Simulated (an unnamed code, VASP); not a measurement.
Rb2ScCdC6N6: VASP beside the unnamed code

```
Rb Sc Cd C N
1.0
     0.00000    5.28950    5.28950
     5.28950    0.00000    5.28950
     5.28950    5.28950    0.00000
Rb Sc Cd C N
2 1 1 6 6
Cartesian
  2.6448 2.6448 2.6448
  7.9343 7.9343 7.9343
  0.0000 0.0000 0.0000
  5.2895 5.2895 5.2895
  2.0220 5.2895 5.2895
  5.2895 2.0220 5.2895
  5.2895 5.2895 2.0220
  8.5570 5.2895 5.2895
  5.2895 8.5570 5.2895
  5.2895 5.2895 8.5570
  3.1920 5.2895 5.2895
  5.2895 3.1920 5.2895
  5.2895 5.2895 3.1920
  7.3870 5.2895 5.2895
  5.2895 7.3870 5.2895
  5.2895 5.2895 7.3870
```

Alike in both runs: task relaxation of cell and atoms; functional PBE; k mesh 4 × 4 × 4; occupations gaussian, width 0.1 eV; no spin polarisation.

|  | VASP | unnamed code |
| --- | --- | --- |
| version | VASP 6.6.1 | unnamed code |
| potentials or method | VASP PAW PBE potentials, release 64 (Rb_sv, Sc_sv, Cd, C, N), cutoff 600 eV | scalar-relativistic, plane waves, PAW |
| valence electrons in the cell | 95 | 103 |

The unnamed code gave:

| Quantity | Value |
| --- | --- |
| gap on the k mesh at the Fermi level, each at its own relaxed structure (eV) | none |
| relaxed volume (Å³/atom) | 24.36 |
| relaxed length of the cell vector where the two differ most in proportion (Å) | 8.199 |

Question: What did VASP give for the same quantities?

Answer: gap on the k mesh at the Fermi level, each at its own relaxed structure (eV): none; relaxed volume (Å³/atom): 24.74; relaxed length of the cell vector where the two differ most in proportion (Å): 8.242.

A gap of «none» marks a metal or a gap that the smearing closes. VASP's potentials hold 95 valence electrons a cell and the unnamed code's 103, so a difference there can come from the potentials and not from the codes.

Noted on VASP's run: the standard files for N, O and F lose accuracy on very short bonds; the volume moved by over 15 %.

Cost of the runs:

|  | VASP | unnamed code |
| --- | --- | --- |
| wall time | not given | 59 s |
| run on | 1 core | 1 thread |
| processor | Intel Xeon 6975P-C (Granite Rapids) | Intel Xeon 6975P-C (Granite Rapids) |
| launch command | `mpirun -np 1 vasp_std > vasp.out` | `dft run input.yaml --threads 1 --pin off --max-ram 2560MiB --backend cpu --events-out ev --progress --plain --runs-dir out` |

Each time is that of a single run on a host shared with other jobs, which can slow it. The unnamed code's time covers its whole relaxation, of 7 steps. The unnamed code was a development build.
